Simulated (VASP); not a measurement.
# TiH (Fm-3m) in VASP: notebook

Runs on TiH. Level: r2SCAN. Tasks: relaxation of cell and atoms.

Program: VASP 6.6.1. These are calculated values, not measurements. Logs are shortened: lines on timing, memory, paths and dates and some standing lists are left out, and cuts for length are marked.

**1. The cell of the first run**

Symmetry: Fm-3m, No. 225, cubic system. Conventional cell: a = 4.160 Å, b = 4.160 Å, c = 4.160 Å, α = 90.00°, β = 90.00°, γ = 90.00°. Within 2.8 Å of Ti (site symmetry m-3m) lie 6 H at 2.08 Å. H (site symmetry m-3m) has 6 Ti at 2.08 Å within 2.8 Å.

**2. Relaxation of cell and atoms, r2SCAN, target pressure 1 GPa, at which the enthalpy is minimised**

Contents of POSCAR:

```
TiH
1.0
    0.0000000000      2.0801299613      2.0801299613
    2.0801299613      0.0000000000      2.0801299613
    2.0801299613      2.0801299613      0.0000000000
Ti H
1 1
Direct
    0.0000000000      0.0000000000      0.0000000000
    0.5000000000      0.5000000000      0.5000000000
```

Contents of INCAR.step1:

```
SYSTEM = TiH
PREC     = Accurate       ! precision mode
ENCUT    = 600            ! plane-wave cutoff, eV
ISMEAR   = 0              ! smearing method
SIGMA    = 0.1            ! smearing width, eV
LREAL    = .False.        ! projectors in reciprocal space
LASPH    = .True.         ! aspherical terms in the spheres
NELM     = 80             ! most SCF steps
GGA      = PE             ! functional
ALGO     = Normal         ! electronic algorithm
EDIFF    = 1E-4           ! SCF threshold, eV
LWAVE    = .True.         ! write WAVECAR
LCHARG   = .False.        ! write CHGCAR
```

Contents of INCAR.step2:

```
SYSTEM = TiH
PREC     = Accurate       ! precision mode
ENCUT    = 600            ! plane-wave cutoff, eV
EDIFF    = 1E-7           ! SCF threshold, eV
ISMEAR   = 0              ! smearing method
SIGMA    = 0.1            ! smearing width, eV
LREAL    = .False.        ! projectors in reciprocal space
LASPH    = .True.         ! aspherical terms in the spheres
NELM     = 80             ! most SCF steps
ALGO     = Normal         ! electronic algorithm
ISIF     = 3              ! what is computed and relaxed
LWAVE    = .False.        ! write WAVECAR
LCHARG   = .False.        ! write CHGCAR
METAGGA  = R2SCAN         ! meta-GGA
LMIXTAU  = .True.       
IBRION   = 2              ! ionic algorithm
NSW      = 70             ! ionic steps
EDIFFG   = -0.008         ! ionic threshold
PSTRESS  = 10.0         
ISTART   = 1
```

Contents of KPOINTS:

```
regular mesh
0
Gamma
  18 18 18
  0 0 0
```

Potentials or basis: VASP PAW PBE potentials, release 64 (Ti_sv, H).

Command:

```bash
$ cat potpaw_PBE.64/Ti_sv/POTCAR potpaw_PBE.64/H/POTCAR > POTCAR
$ cp INCAR.step1 INCAR
$ mpirun -np 1 vasp_std > vasp.out
$ cp INCAR.step2 INCAR
$ mpirun -np 1 vasp_std > vasp.out
```

OUTCAR:

```text
SYSTEM = TiH
   PREC = Accurate
   ENCUT = 600
   EDIFF = 1E-7
   ISMEAR = 0
   LREAL = .False.
   LASPH = .True.
   NELM = 80
   ISIF = 3
   METAGGA = R2SCAN
   IBRION = 2
   NSW = 70
   EDIFFG = -0.008
   PSTRESS = 10.0
   ISTART = 1

 ion  position               nearest neighbor table
   1  0.000  0.000  0.000-
   2  0.500  0.500  0.500-

  LATTYP: Found a face centered cubic cell.
 ALAT       =     4.1602599226

  Lattice vectors:

 A1 = (   0.0000000000,   2.0801299613,   2.0801299613)
 A2 = (   2.0801299613,   0.0000000000,   2.0801299613)
 A3 = (   2.0801299613,   2.0801299613,   0.0000000000)

Analysis of symmetry for initial positions (statically):
=====================================================================
 Subroutine PRICEL returns:
 Original cell was already a primitive cell.

 Routine SETGRP: Setting up the symmetry group for a
 face centered cubic supercell.

 Subroutine GETGRP returns: Found 48 space group operations
 (whereof 48 operations were pure point group operations)
 out of a pool of 48 trial point group operations.

The static configuration has the point symmetry O_h .

Analysis of symmetry for dynamics (positions and initial velocities):
=====================================================================
 Subroutine PRICEL returns:
 Original cell was already a primitive cell.

 Routine SETGRP: Setting up the symmetry group for a
 face centered cubic supercell.

 Subroutine GETGRP returns: Found 48 space group operations
 (whereof 48 operations were pure point group operations)
 out of a pool of 48 trial point group operations.

The dynamic configuration has the point symmetry O_h .

 Subroutine INISYM returns: Found 48 space group operations
 (whereof 48 operations are pure point group operations),
 and found     1 'primitive' translations

----------------------------------------------------------------------------------------

                                     Primitive cell

  volume of cell :      18.0012

  direct lattice vectors                    reciprocal lattice vectors
     0.000000000  2.080129961  2.080129961    -0.240369597  0.240369597  0.240369597
     2.080129961  0.000000000  2.080129961     0.240369597 -0.240369597  0.240369597
     2.080129961  2.080129961  0.000000000     0.240369597  0.240369597 -0.240369597

  length of vectors
     2.941748003  2.941748003  2.941748003     0.416332354  0.416332354  0.416332354

  position of ions in fractional coordinates (direct lattice)
     0.000000000  0.000000000  0.000000000
     0.500000000  0.500000000  0.500000000

  ion indices of the primitive-cell ions
   primitive index   ion index
                 1           1
                 2           2

----------------------------------------------------------------------------------------

 KPOINTS: regular mesh

Automatic generation of k-mesh.
 Grid dimensions read from file:
 generate k-points for:   18   18   18

 Generating k-lattice:

  Cartesian coordinates                     Fractional coordinates (reciprocal lattice)
    -0.013353866  0.013353866  0.013353866     0.055555556  0.000000000  0.000000000
     0.013353866 -0.013353866  0.013353866     0.000000000  0.055555556  0.000000000
     0.013353866  0.013353866 -0.013353866     0.000000000  0.000000000  0.055555556

  Length of vectors
     0.023129575  0.023129575  0.023129575

  Shift w.r.t. Gamma in fractional coordinates (k-lattice)
     0.000000000  0.000000000  0.000000000

 Subroutine IBZKPT returns following result:
 ===========================================

 Found    195 irreducible k-points:

 Following reciprocal coordinates:
            Coordinates               Weight
  0.000000  0.000000  0.000000      1.000000
  0.055556  0.000000  0.000000      8.000000
  0.111111  0.000000  0.000000      8.000000
  0.166667  0.000000  0.000000      8.000000
  0.222222  0.000000  0.000000      8.000000
  0.277778  0.000000  0.000000      8.000000
[... 16 lines left out ...]
 -0.277778  0.055556  0.000000     24.000000
 -0.222222  0.055556  0.000000     24.000000
 [... further k-points ...]
   k-points           NKPTS =    195   k-points in BZ     NKDIM =    195   number of bands    NBANDS=     10
   number of dos      NEDOS =    301   number of ions     NIONS =      2
   total plane-waves  NPLWV =  13824
   dimension x,y,z NGX =    24 NGY =   24 NGZ =   24
   dimension x,y,z NGXF=    48 NGYF=   48 NGZF=   48
   ions per type =               1   1
   NGX,Y,Z   is equivalent  to a cutoff of  13.56, 13.56, 13.56 a.u.
   NGXF,Y,Z  is equivalent  to a cutoff of  27.13, 27.13, 27.13 a.u.
 SYSTEM =  TiH
   PREC   = accura    normal or accurate (medium, high low for compatibility)
   ISTART =      1    job   : 0-new  1-cont  2-samecut
   ICHARG =      0    charge: 1-file 2-atom 10-const
   ISPIN  =      1    spin polarized calculation?
   LNONCOLLINEAR =      F non collinear calculations
   LSORBIT =      F    spin-orbit coupling
   LASPH  =      T    aspherical Exc in radial PAW
   ENCUT  =  600.0 eV  44.10 Ry    6.64 a.u.   5.88  5.88  5.88*2*pi/ulx,y,z
   NELM   =     80;   NELMIN=  2; NELMDL=  0     # of ELM steps
   EDIFF  = 0.1E-06   stopping-criterion for ELM
   LREAL  =      F    real-space projection
   EDIFFG = -.8E-02   stopping-criterion for IOM
   NSW    =     70    number of steps for IOM
   IBRION =      2    ionic relax: 0-MD 1-quasi-New 2-CG
   NFREE  =      1    steps in history (QN), initial steepest desc. (CG)
   ISIF   =      3    stress and relaxation
   ISYM   =      2    0-nonsym 1-usesym 2-fastsym
   POTIM  = 0.5000    time-step for ionic-motion
   TEBEG  =    0.0;   TEEND  =   0.0 temperature during run
   PSTRESS=   10.0 pullay stress
   NELECT =      13.0000    total number of electrons
   NUPDOWN=      -1.0000    fix difference up-down
   EMIN   =  10.00;   EMAX   =-10.00  energy-range for DOS
   EFERMI =   0.00;   METHOD = LEGACY
   ISMEAR =     0;   SIGMA  =   0.10  broadening in eV -4-tet -1-fermi 0-gaus
   EFERMI_NEDOS =   21; number of points for ismear=-14 and -15
   IALGO  =     38    algorithm
   IMIX   =      4    mixing-type and parameters
     AMIX     =   0.40;   BMIX     =  1.00
     AMIX_MAG =   1.60;   BMIX_MAG =  1.00
  volume/ion in A,a.u.               =       9.00        60.74
  Fermi-wavevector in a.u.,A,eV,Ry     =   1.468776  2.775584 29.351877  2.157302
  Thomas-Fermi vector in A             =   2.584233
   LORBIT       =      0    0 simple, 1 ext, 2 COOP (PROOUT), +10 PAW based schemes
   METAGGA = R2SCAN    functional components
   LHFCALC =     F    Hartree Fock is set to
   AEXX    =    0.0000 exact exchange contribution
   IVDW    =     0    specifies the selected vdW correction
   LEPSILON=     F    determine dielectric tensor
   LRPA    =     F    only Hartree local field effects (RPA)
 conjugate gradient relaxation of ions
 non-spin polarized calculation
 Gauss-broadening in eV      SIGMA  =   0.10
  energy-cutoff  :      600.00
  volume of cell :       18.00
 maximum number of plane-waves:       620
   NGX = 11   NGY = 11   NGZ = 11

--------------------------------------- Ionic step        1  -------------------------------------------

 number of electron      12.9999996 magnetization

 Free energy of the ion-electron system (eV)
  ---------------------------------------------------
  ext. energy  EPLUGINS =         0.00000000
  ---------------------------------------------------
  free energy    TOTEN  =       -17.14042976 eV

  energy without entropy =      -17.13311870  energy(sigma->0) =      -17.13677423

------------------------ aborting loop because EDIFF is reached ----------------------------------------

  FORCE on cell =-STRESS in cart. coord.  units (eV):
  Direction    XX          YY          ZZ          XY          YZ          ZX
  --------------------------------------------------------------------------------------
  -------------------------------------------------------------------------------------
  Total        0.2466424      0.2466424      0.2466424     -0.0000000      0.0000000     -0.0000000
  in kB       21.9521450     21.9521450     21.9521450     -0.0000000      0.0000000     -0.0000000
  external PRESSURE =      11.9521450 kB  Pullay stress =      10.0000000 kB
[... 61 lines left out ...]
  enthalpy is  TOTEN    =       -17.0285514403 eV   P V=        0.1134499483

--------------------------------------- Ionic step        3  -------------------------------------------

 number of electron      12.9999996 magnetization

 Free energy of the ion-electron system (eV)
  ---------------------------------------------------
  ext. energy  EPLUGINS =         0.00000000
  ---------------------------------------------------
  free energy    TOTEN  =       -17.14180713 eV

  energy without entropy =      -17.13449262  energy(sigma->0) =      -17.13814988

 E-fermi :   8.9382     XC(G=0): -12.8516

 val. band max:        8.9305532936   @ k =   0.5000   0.3889   0.1111
 cond. band min:       8.9541396426   @ k =  -0.2778   0.1667   0.0556
 fundamental gap:      0.0235863489
 Fermi energy:         8.9382356048

 k-point     1 :       0.0000    0.0000    0.0000
  band No.  band energies     occupation
      1     -50.1325      2.00000
      2     -25.0138      2.00000
      3     -25.0137      2.00000
      4     -25.0137      2.00000
      5      -1.2047      2.00000
      6       9.6501      0.00000
      7       9.6501      0.00000
      8       9.6501      0.00000
      9      11.4726      0.00000
     10      11.4726      0.00000
[... 287 lines left out ...]
 k-point    24 :      -0.2222    0.0556    0.0000
  band No.  band energies     occupation
      1     -50.0765      2.00000
      2     -25.3350      2.00000
      3     -25.0722      2.00000
      4     -25.0443      2.00000
      5       0.4162      2.00000
      6       8.3548      2.00000
      7       9.7520      0.00000
      8       9.9482      0.00000
      9      11.1347      0.00000
     10      11.6741      0.00000

 [... further k-points ...]

------------------------ aborting loop because EDIFF is reached ----------------------------------------

  FORCE on cell =-STRESS in cart. coord.  units (eV):
  Direction    XX          YY          ZZ          XY          YZ          ZX
  --------------------------------------------------------------------------------------
  -------------------------------------------------------------------------------------
  Total        0.1138236      0.1138236      0.1138236      0.0000000      0.0000000      0.0000000
  in kB       10.0531687     10.0531687     10.0531687      0.0000000      0.0000000      0.0000000
  external PRESSURE =       0.0531687 kB  Pullay stress =      10.0000000 kB
[... 17 lines left out ...]
  FREE ENERGIE OF THE ION-ELECTRON SYSTEM (eV)
  ---------------------------------------------------
  free  energy   TOTEN  =       -17.1418071337 eV

  energy  without entropy=      -17.1344926227  energy(sigma->0) =      -17.13814988

  enthalpy is  TOTEN    =       -17.0285855677 eV   P V=        0.1132215659

 reached required accuracy - stopping structural energy minimisation
```

Run time: 3.2 min. Hardware: 1 thread of Intel Xeon 6975P-C (Granite Rapids), shared host; peak memory 0.19 GiB.

What came out:

```
Free energy                                                : -17.1418 eV
Relaxed volume                                             : 9.07 Å³/atom
Relaxed cell                                               : a = 2.949 Å, b = 2.949 Å, c = 2.949 Å, α = 60.00°, β = 60.00°, γ = 60.00°
Space group after relaxing (to 0.1 Å)                      : Fm-3m (No. 225)
Energy change on relaxing (the run minimises the enthalpy) : -0.7 meV/atom
Ionic steps                                                : 3
Pressure after relaxing                                    : 1.0 GPa
Band gap on the k mesh                                     : zero (an odd number of electrons rules out a gap without spin polarisation)
```

Step by step:
```tsv
step	energy change (eV)	largest force (eV/Å)	pressure (GPa)	volume (Å³)
1	0.0000	0.0000	2.20	18.00
2	-0.0016	0.0000	0.70	18.18
3	-0.0014	0.0000	1.01	18.14
```

Final structure:
```
CELL_PARAMETERS angstrom
0.00000 2.08547 2.08547
2.08547 0.00000 2.08547
2.08547 2.08547 0.00000
ATOMIC_POSITIONS crystal
Ti 0.00000 0.00000 0.00000
H 0.50000 0.50000 0.50000
```

Caveat: the cell is relaxed towards a set pressure, so the run minimises the enthalpy, not the energy; the PAW data sets were made with another functional, which shifts forces and pressure a little; an odd number of electrons without spin polarisation forces a metal; a magnetic or distorted state may lie lower.

(Part 1 of 2 ends here.)

The gap in the log of VASP goes by the Fermi energy; the results here count the filled bands.